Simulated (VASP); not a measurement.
# Al (P-3m1) in VASP: further runs

Al is run at these levels: PBEsol; tasks: single point.

Everything below comes from runs of VASP 6.6.1. Logs are shortened: lines on timing, memory, paths and dates and some standing lists are left out, and cuts for length are marked.

## 1. The cell of the first run

It takes space group P-3m1 (No. 164, trigonal). Conventional cell: a = 2.862 Å, b = 2.862 Å, c = 13.873 Å, α = 90.00°, β = 90.00°, γ = 120.00°. Within 3.6 Å of Al (site symmetry 3m) lie 12 Al at 2.74 to 2.86 Å. Within 3.8 Å of Al (site symmetry 3m) lie 12 Al at 2.86 Å. Al (site symmetry 3m) has 12 Al at 2.86 Å within 3.8 Å.

## 2. Single point, PBEsol (the distance across one plane changed)

INCAR reads:

```
SYSTEM = Al
ALGO     = Fast           ! electronic algorithm
EDIFF    = 1E-7           ! SCF threshold, eV
ENCUT    = 520            ! plane-wave cutoff, eV
GGA      = PS             ! functional
ISIF     = 2              ! what is computed and relaxed
ISMEAR   = 0              ! smearing method
LASPH    = .True.         ! aspherical terms in the spheres
LCHARG   = .False.        ! write CHGCAR
LREAL    = .False.        ! projectors in reciprocal space
LWAVE    = .False.        ! write WAVECAR
NBANDS   = 18             ! bands
NELM     = 100            ! most SCF steps
PREC     = Accurate       ! precision mode
SIGMA    = 0.15           ! smearing width, eV
```

KPOINTS reads:

```
k-points
0
Gamma
  19 19 4
  0 0 0
```

POSCAR reads:

```
Al
1.0
    2.0239800000     -2.0239800000      0.0000000000
    2.0239800000      0.0000000000     -2.0239800000
    8.0093174596      8.0093174596      8.0093174596
Al
6
Direct
    0.6666666667      0.6666666667      0.0842175468
    0.0000000000      0.0000000000      0.9265614836
    0.3333333333      0.3333333333      0.2526863342
    0.6666666667      0.6666666667      0.5896239089
    0.0000000000      0.0000000000      0.4211551215
    0.3333333333      0.3333333333      0.7580926962
```

Potentials or basis: VASP PAW PBE potentials, release 64 (Al).

Started as:

```sh
> cat potpaw_PBE.64/Al/POTCAR > POTCAR
> mpirun -np 1 vasp_std > vasp.out
```

OUTCAR:

```text
SYSTEM = Al
   EDIFF = 1E-7
   ENCUT = 520
   GGA = PS
   ISIF = 2
   ISMEAR = 0
   LASPH = .True.
   LREAL = .False.
   NELM = 100
   PREC = Accurate

 ion  position               nearest neighbor table
   1  0.667  0.667  0.084-   2 2.74   2 2.74   2 2.74   3 2.86   3 2.86   3 2.86
   2  0.000  0.000  0.927-   1 2.74   1 2.74   1 2.74   6 2.86   6 2.86   6 2.86
   3  0.333  0.333  0.253-   5 2.86   5 2.86   5 2.86   1 2.86   1 2.86   1 2.86
   4  0.667  0.667  0.590-   6 2.86   6 2.86   6 2.86   5 2.86   5 2.86   5 2.86
   5  0.000  0.000  0.421-   3 2.86   3 2.86   3 2.86   4 2.86   4 2.86   4 2.86
   6  0.333  0.333  0.758-   4 2.86   4 2.86   4 2.86   2 2.86   2 2.86   2 2.86

  LATTYP: Found a hexagonal cell.
 ALAT       =     2.8623399660
 C/A-ratio  =     4.8465748090

  Lattice vectors:

 A1 = (  -2.0239800000,   0.0000000000,   2.0239800000)
 A2 = (   2.0239800000,  -2.0239800000,   0.0000000000)
 A3 = (   8.0093174596,   8.0093174596,   8.0093174596)

Analysis of symmetry for initial positions (statically):
=====================================================================
 Subroutine PRICEL returns:
 Original cell was already a primitive cell.

 Routine SETGRP: Setting up the symmetry group for a
 hexagonal supercell.

 Subroutine GETGRP returns: Found 12 space group operations
 (whereof  6 operations were pure point group operations)
 out of a pool of 24 trial point group operations.

The static configuration has the point symmetry C_3v.
 The point group associated with its full space group is D_3d.

Analysis of symmetry for dynamics (positions and initial velocities):
=====================================================================
 Subroutine PRICEL returns:
 Original cell was already a primitive cell.

 Routine SETGRP: Setting up the symmetry group for a
 hexagonal supercell.

 Subroutine GETGRP returns: Found 12 space group operations
 (whereof  6 operations were pure point group operations)
 out of a pool of 24 trial point group operations.

The dynamic configuration has the point symmetry C_3v.
 The point group associated with its full space group is D_3d.

 Subroutine INISYM returns: Found 12 space group operations
 (whereof  6 operations are pure point group operations),
 and found     1 'primitive' translations

----------------------------------------------------------------------------------------

                                     Primitive cell

  volume of cell :      98.4304

  direct lattice vectors                    reciprocal lattice vectors
     2.023980000 -2.023980000  0.000000000     0.164692009 -0.329384019  0.164692009
     2.023980000  0.000000000 -2.023980000     0.164692009  0.164692009 -0.329384019
     8.009317460  8.009317460  8.009317460     0.041618195  0.041618195  0.041618195

  length of vectors
     2.862339966  2.862339966 13.872544774     0.403411388  0.403411388  0.072084828

  position of ions in fractional coordinates (direct lattice)
     0.666666667  0.666666667  0.084217547
     0.000000000  0.000000000  0.926561484
     0.333333333  0.333333333  0.252686334
     0.666666667  0.666666667  0.589623909
     0.000000000  0.000000000  0.421155122
     0.333333333  0.333333333  0.758092696

  ion indices of the primitive-cell ions
   primitive index   ion index
                 1           1
                 2           2
                 3           3
                 4           4
                 5           5
                 6           6

----------------------------------------------------------------------------------------

 KPOINTS: k-points

Automatic generation of k-mesh.
 Grid dimensions read from file:
 generate k-points for:   19   19    4

 Generating k-lattice:

  Cartesian coordinates                     Fractional coordinates (reciprocal lattice)
     0.008668000 -0.017336001  0.008668000     0.052631579  0.000000000  0.000000000
     0.008668000  0.008668000 -0.017336001     0.000000000  0.052631579  0.000000000
     0.010404549  0.010404549  0.010404549     0.000000000  0.000000000  0.250000000

  Length of vectors
     0.021232178  0.021232178  0.018021207

  Shift w.r.t. Gamma in fractional coordinates (k-lattice)
     0.000000000  0.000000000  0.000000000

 Subroutine IBZKPT returns following result:
 ===========================================

 Found    150 irreducible k-points:

 Following reciprocal coordinates:
            Coordinates               Weight
  0.000000  0.000000  0.000000      1.000000
  0.052632  0.000000  0.000000      6.000000
  0.105263  0.000000  0.000000      6.000000
  0.157895  0.000000  0.000000      6.000000
  0.210526  0.000000  0.000000      6.000000
  0.263158  0.000000  0.000000      6.000000
[... 16 lines left out ...]
  0.368421  0.105263  0.000000     12.000000
  0.421053  0.105263  0.000000     12.000000
 [... further k-points ...]
   k-points           NKPTS =    150   k-points in BZ     NKDIM =    150   number of bands    NBANDS=     18
   number of dos      NEDOS =    301   number of ions     NIONS =      6
   total plane-waves  NPLWV =  62208
   dimension x,y,z NGX =    24 NGY =   24 NGZ =  108
   dimension x,y,z NGXF=    48 NGYF=   48 NGZF=  216
   ions per type =               6
   NGX,Y,Z   is equivalent  to a cutoff of  13.94, 13.94, 12.94 a.u.
   NGXF,Y,Z  is equivalent  to a cutoff of  27.88, 27.88, 25.89 a.u.
 SYSTEM =  Al
   PREC   = accura    normal or accurate (medium, high low for compatibility)
   ISTART =      0    job   : 0-new  1-cont  2-samecut
   ICHARG =      2    charge: 1-file 2-atom 10-const
   ISPIN  =      1    spin polarized calculation?
   LNONCOLLINEAR =      F non collinear calculations
   LSORBIT =      F    spin-orbit coupling
   LASPH  =      T    aspherical Exc in radial PAW
   ENCUT  =  520.0 eV  38.22 Ry    6.18 a.u.   5.32  5.32 25.79*2*pi/ulx,y,z
   NELM   =    100;   NELMIN=  2; NELMDL= -5     # of ELM steps
   EDIFF  = 0.1E-06   stopping-criterion for ELM
   LREAL  =      F    real-space projection
   EDIFFG = 0.1E-05   stopping-criterion for IOM
   NSW    =      0    number of steps for IOM
   IBRION =     -1    ionic relax: 0-MD 1-quasi-New 2-CG
   NFREE  =      0    steps in history (QN), initial steepest desc. (CG)
   ISIF   =      2    stress and relaxation
   ISYM   =      2    0-nonsym 1-usesym 2-fastsym
   POTIM  = 0.5000    time-step for ionic-motion
   TEBEG  =    0.0;   TEEND  =   0.0 temperature during run
   PSTRESS=    0.0 pullay stress
   NELECT =      18.0000    total number of electrons
   NUPDOWN=      -1.0000    fix difference up-down
   EMIN   =  10.00;   EMAX   =-10.00  energy-range for DOS
   EFERMI =   0.00;   METHOD = LEGACY
   ISMEAR =     0;   SIGMA  =   0.15  broadening in eV -4-tet -1-fermi 0-gaus
   EFERMI_NEDOS =   21; number of points for ismear=-14 and -15
   IALGO  =     68    algorithm
   IMIX   =      4    mixing-type and parameters
     AMIX     =   0.40;   BMIX     =  1.00
     AMIX_MAG =   1.60;   BMIX_MAG =  1.00
  volume/ion in A,a.u.               =      16.41       110.71
  Fermi-wavevector in a.u.,A,eV,Ry     =   0.929229  1.755988 11.748167  0.863466
  Thomas-Fermi vector in A             =   2.055489
   LORBIT       =      0    0 simple, 1 ext, 2 COOP (PROOUT), +10 PAW based schemes
   GGA     = PS    functional components
   LHFCALC =     F    Hartree Fock is set to
   AEXX    =    0.0000 exact exchange contribution
   IVDW    =     0    specifies the selected vdW correction
   LEPSILON=     F    determine dielectric tensor
   LRPA    =     F    only Hartree local field effects (RPA)
 non-spin polarized calculation
 RMM-DIIS sequential band-by-band and
 Gauss-broadening in eV      SIGMA  =   0.15
  energy-cutoff  :      520.00
  volume of cell :       98.43
 maximum number of plane-waves:      2691
 NGX is ok and might be reduce to    24

 number of electron      18.0000000 magnetization

 Free energy of the ion-electron system (eV)
  ---------------------------------------------------
  ext. energy  EPLUGINS =         0.00000000
  ---------------------------------------------------
  free energy    TOTEN  =       -24.52611968 eV

  energy without entropy =      -24.49535192  energy(sigma->0) =      -24.51073580

 E-fermi :   8.0089     XC(G=0): -10.2769

 val. band max:        8.0081145659   @ k =   0.4737   0.1579   0.2500
 cond. band min:       8.0171856017   @ k =  -0.4737   0.1053   0.5000
 fundamental gap:      0.0090710358
 Fermi energy:         8.0088664740

 k-point     1 :       0.0000    0.0000    0.0000
  band No.  band energies     occupation
      1      -3.1788      2.00000
      2      -2.4582      2.00000
      3      -2.3250      2.00000
      4      -0.1717      2.00000
      5      -0.0569      2.00000
      6       3.4560      2.00000
[... 10 lines left out ...]
     17      19.2118      0.00000
     18      19.3397      0.00000

 k-point     2 :       0.0526    0.0000    0.0000
  band No.  band energies     occupation
      1      -3.1121      2.00000
      2      -2.3919      2.00000
      3      -2.2587      2.00000
      4      -0.1065      2.00000
      5       0.0083      2.00000
      6       3.5175      2.00000
[... 10 lines left out ...]
     17      18.3389      0.00000
     18      18.9391      0.00000

 k-point     3 :       0.1053    0.0000    0.0000
  band No.  band energies     occupation
      1      -2.9123      2.00000
      2      -2.1930      2.00000
      3      -2.0599      2.00000
      4       0.0890      2.00000
      5       0.2038      2.00000
      6       3.7022      2.00000
[... 10 lines left out ...]
     17      17.4267      0.00000
     18      17.5342      0.00000

 k-point     4 :       0.1579    0.0000    0.0000
  band No.  band energies     occupation
      1      -2.5798      2.00000
      2      -1.8623      2.00000
      3      -1.7291      2.00000
      4       0.4142      2.00000
      5       0.5290      2.00000
      6       4.0096      2.00000
[... 10 lines left out ...]
     17      16.0007      0.00000
     18      16.4789      0.00000

 k-point     5 :       0.2105    0.0000    0.0000
  band No.  band energies     occupation
      1      -2.1157      2.00000
      2      -1.4007      2.00000
      3      -1.2673      2.00000
      4       0.8680      2.00000
      5       0.9828      2.00000
      6       4.4392      2.00000
[... 10 lines left out ...]
     17      15.7945      0.00000
     18      15.9466      0.00000

 k-point     6 :       0.2632    0.0000    0.0000
  band No.  band energies     occupation
      1      -1.5212      2.00000
      2      -0.8094      2.00000
      3      -0.6759      2.00000
      4       1.4488      2.00000
      5       1.5637      2.00000
      6       4.9886      2.00000
[... 307 lines left out ...]
 k-point    21 :       0.2632    0.1053    0.0000
  band No.  band energies     occupation
      1      -1.9172      2.00000
      2      -1.2033      2.00000
      3      -1.0699      2.00000
      4       1.0620      2.00000
      5       1.1768      2.00000
      6       4.6232      2.00000
[... 10 lines left out ...]
     17      14.3938      0.00000
     18      15.5856      0.00000

 k-point    22 :       0.3158    0.1053    0.0000
  band No.  band energies     occupation
      1      -1.3236      2.00000
      2      -0.6129      2.00000
      3      -0.4793      2.00000
      4       1.6418      2.00000
      5       1.7567      2.00000
      6       5.1720      2.00000
[... 10 lines left out ...]
     17      12.8495      0.00000
     18      14.8528      0.00000

 k-point    23 :       0.3684    0.1053    0.0000
  band No.  band energies     occupation
      1      -0.6015      2.00000
      2       0.1052      2.00000
      3       0.2391      2.00000
      4       2.3459      2.00000
      5       2.4608      2.00000
      6       5.8277      2.00000
[... 10 lines left out ...]
     17      12.3655      0.00000
     18      14.2954      0.00000

 k-point    24 :       0.4211    0.1053    0.0000
  band No.  band energies     occupation
      1       0.2472      2.00000
      2       0.9488      2.00000
      3       1.0830      2.00000
      4       3.1695      2.00000
      5       3.2848      2.00000
      6       6.2587      2.00000
[... 10 lines left out ...]
     17      12.3648      0.00000
     18      12.7141      0.00000

 [... further k-points ...]

------------------------ aborting loop because EDIFF is reached ----------------------------------------

  FORCE on cell =-STRESS in cart. coord.  units (eV):
  Direction    XX          YY          ZZ          XY          YZ          ZX
  --------------------------------------------------------------------------------------
  -------------------------------------------------------------------------------------
  Total       -0.5485519     -0.5485519     -0.5485519      0.1879769      0.1879769      0.1879769
  in kB       -8.9289236     -8.9289236     -8.9289236      3.0597498      3.0597498      3.0597498
  external PRESSURE =      -8.9289236 kB  Pullay stress =       0.0000000 kB

 VOLUME and BASIS-vectors are now :
 -----------------------------------------------------------------------------
  energy-cutoff  :      520.00
  volume of cell :       98.43
      direct lattice vectors                 reciprocal lattice vectors
     2.023980000 -2.023980000  0.000000000     0.164692009 -0.329384019  0.164692009
     2.023980000  0.000000000 -2.023980000     0.164692009  0.164692009 -0.329384019
     8.009317460  8.009317460  8.009317460     0.041618195  0.041618195  0.041618195

 POSITION                                       TOTAL-FORCE (eV/Angst)
 -----------------------------------------------------------------------------------
      3.37317     -0.67479     -0.67479         0.261370      0.261370      0.261370
      7.42113      7.42113      7.42113        -0.261370     -0.261370     -0.261370
      3.37317      1.34919      1.34919        -0.009627     -0.009627     -0.009627
      7.42113      3.37317      3.37317         0.004154      0.004154      0.004154
      3.37317      3.37317      3.37317        -0.004154     -0.004154     -0.004154
      7.42113      5.39715      5.39715         0.009627      0.009627      0.009627
 -----------------------------------------------------------------------------------
    total drift:                               -0.000001     -0.000001     -0.000001

  FREE ENERGIE OF THE ION-ELECTRON SYSTEM (eV)
  ---------------------------------------------------
  free  energy   TOTEN  =       -24.5261196758 eV

  energy  without entropy=      -24.4953519190  energy(sigma->0) =      -24.51073580
```

It took 3.7 min on 1 thread of AMD EPYC 9R45 (Zen 5), shared host; peak memory 0.33 GiB.

What came out:

| Quantity | Value |
| --- | --- |
| Free energy | -24.5261 eV |
| Pressure | -0.9 GPa |
| Largest force | 0.453 eV/Å |
| Band gap on the k mesh | zero (bands 9 and 10 overlap by 5.91 eV) |

Forces in eV/Å, atoms in the order of the input:
```
Al   0.261  0.261  0.261
Al  -0.261 -0.261 -0.261
Al  -0.010 -0.010 -0.010
Al   0.004  0.004  0.004
Al  -0.004 -0.004 -0.004
Al   0.010  0.010  0.010
```

Stress tensor (GPa, compression positive):
```
-0.89  0.31  0.31
 0.31 -0.89  0.31
 0.31  0.31 -0.89
```

Levels at points of the mesh, in eV from the Fermi level:
| k point | band 5 | band 6 | band 7 | band 8 | band 9 | band 10 | band 11 | band 12 |
| --- | --- | --- | --- | --- | --- | --- | --- | --- |
| (0.00, 0.00, 0.00) | -8.07 | -4.55 | -4.25 | 0.62 | 0.70 | 6.88 | 6.91 | 10.57 |
| (0.00, 0.00, 0.50) | -6.49 | -6.39 | -2.07 | -1.98 | 3.62 | 3.68 | 10.25 | 10.32 |

Caveat: the cell differs from its parent crystal (the distance across one plane changed); the PAW data sets were made with another functional, which shifts forces and pressure a little.

## 3. Single point, PBEsol (the distance across one plane changed)

INCAR reads:

```
SYSTEM = Al
ALGO = Fast ; EDIFF = 1E-6
ENCUT = 520 ; GGA = PS
ISIF = 2 ; ISMEAR = 0
LASPH = .True. ; LCHARG = .True.
LELF = .True. ; LREAL = .False.
LVHAR = .True. ; LWAVE = .False.
NBANDS = 18 ; NELM = 100
PREC = Accurate ; SIGMA = 0.15
```

KPOINTS is that of step 2.

POSCAR reads:

```
Al
1.0
    2.0239800000     -2.0239800000      0.0000000000
    2.0239800000      0.0000000000     -2.0239800000
    8.2402575673      8.2402575673      8.2402575673
Al
6
Direct
    0.6666666667      0.6666666667      0.0818572796
    0.0000000000      0.0000000000      0.9005938234
    0.3333333333      0.3333333333      0.2456045884
    0.6666666667      0.6666666667      0.5730992059
    0.0000000000      0.0000000000      0.4093518971
    0.3333333333      0.3333333333      0.7368465146
```

Potentials or basis: VASP PAW PBE potentials, release 64 (Al).

Started as:

```sh
> cat potpaw_PBE.64/Al/POTCAR > POTCAR
> mpirun -np 1 vasp_std > vasp.out
```

Wall time 3.1 min (1 thread of AMD EPYC 9R45 (Zen 5), shared host); peak memory 0.33 GiB.

The run converged. Its results:

```yaml
Free_energy: -24.4719 eV
Pressure: -2.8 GPa
Largest_force: 0.398 eV/Å
Band_gap_on_the_k_mesh: zero (bands 9 and 10 overlap by 5.27 eV)
```

Forces in eV/Å, atoms in the order of the input:
```
Al  -0.230 -0.230 -0.230
Al   0.230  0.230  0.230
Al   0.014  0.014  0.014
Al  -0.006 -0.006 -0.006
Al   0.006  0.006  0.006
Al  -0.014 -0.014 -0.014
```

Stress tensor (GPa, compression positive):
```
-2.77 -0.20 -0.20
-0.20 -2.77 -0.20
-0.20 -0.20 -2.77
```

Levels at points of the mesh, in eV from the Fermi level:
```
           k point  band 4  band 5  band 6  band 7  band 8  band 9  band 10  band 11  band 12  band 13
(0.00, 0.00, 0.00)   -8.21   -7.99   -4.59   -4.57    0.15    0.29     6.11     6.20    10.77    10.77
(0.00, 0.00, 0.50)   -9.24   -6.60   -6.41   -2.42   -2.25    3.00     3.12     9.42     9.42    10.85
```

Caveat: the cell differs from its parent crystal (the distance across one plane changed); the PAW data sets were made with another functional, which shifts forces and pressure a little.

The gap in the log of VASP goes by the Fermi energy; the results here count the filled bands.